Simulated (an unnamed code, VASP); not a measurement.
**Mg7Se in VASP and in the unnamed code**

```
CELL_PARAMETERS angstrom
-3.55611 3.55611 3.55611
3.55611 -3.55611 3.55611
3.55611 3.55611 -3.55611
ATOMIC_POSITIONS crystal
Mg 0.00000 0.50000 0.50000
Mg 0.50000 0.50000 0.50000
Mg 0.50000 0.00000 0.50000
Mg 0.00000 0.50000 0.00000
Mg 0.50000 0.50000 0.00000
Mg 0.50000 0.00000 0.00000
Mg 0.00000 0.00000 0.50000
Se 0.00000 0.00000 0.00000
```

Alike in both runs: task relaxation of cell and atoms; functional PBE; k mesh 6 × 6 × 6; occupations gaussian, width 0.1 eV; no spin polarisation.

|  | VASP | unnamed code |
| --- | --- | --- |
| version | VASP 6.6.1 | unnamed code |
| potentials or method | VASP PAW PBE potentials, release 64 (Mg, Se) | scalar-relativistic, plane waves, PAW |
| plane-wave cutoff (eV) | 600 | 420 |
| valence electrons in the cell | 20 | 86 |

The unnamed code gave:

* gap on the k mesh at the Fermi level, each at its own relaxed structure (eV): none
* relaxed volume (Å³/atom): 22.59
* relaxed length of the cell vector where the two differ most in proportion (Å): 6.169

Question: Which values does VASP return?

Answer: gap on the k mesh at the Fermi level, each at its own relaxed structure (eV): none; relaxed volume (Å³/atom): 22.49; relaxed length of the cell vector where the two differ most in proportion (Å): 6.159.

A gap of «none» marks a metal or a gap that the smearing closes. VASP's potentials hold 20 valence electrons a cell and the unnamed code's 86, so a difference there can come from the potentials and not from the codes.

Noted on VASP's run: the relaxation stopped at its first step, so nothing moved.

Time and hardware:

|  | VASP | unnamed code |
| --- | --- | --- |
| wall time | not given | 11 s |
| run on | 1 core | 1 thread |
| processor | Intel Xeon Platinum 8259CL (Skylake/Cascade Lake) | Intel Xeon 6975P-C (Granite Rapids) |
| launch command | `mpirun -np 1 vasp_std > vasp.out` | `dft run input.yaml --threads 1 --pin off --max-ram 2560MiB --backend cpu --events-out ev --progress --plain --runs-dir out` |

Each time is that of a single run on a shared host, so it is rough. The unnamed code's time covers its whole relaxation, of 3 steps. The unnamed code was a development build. These times show the scale of the cost.
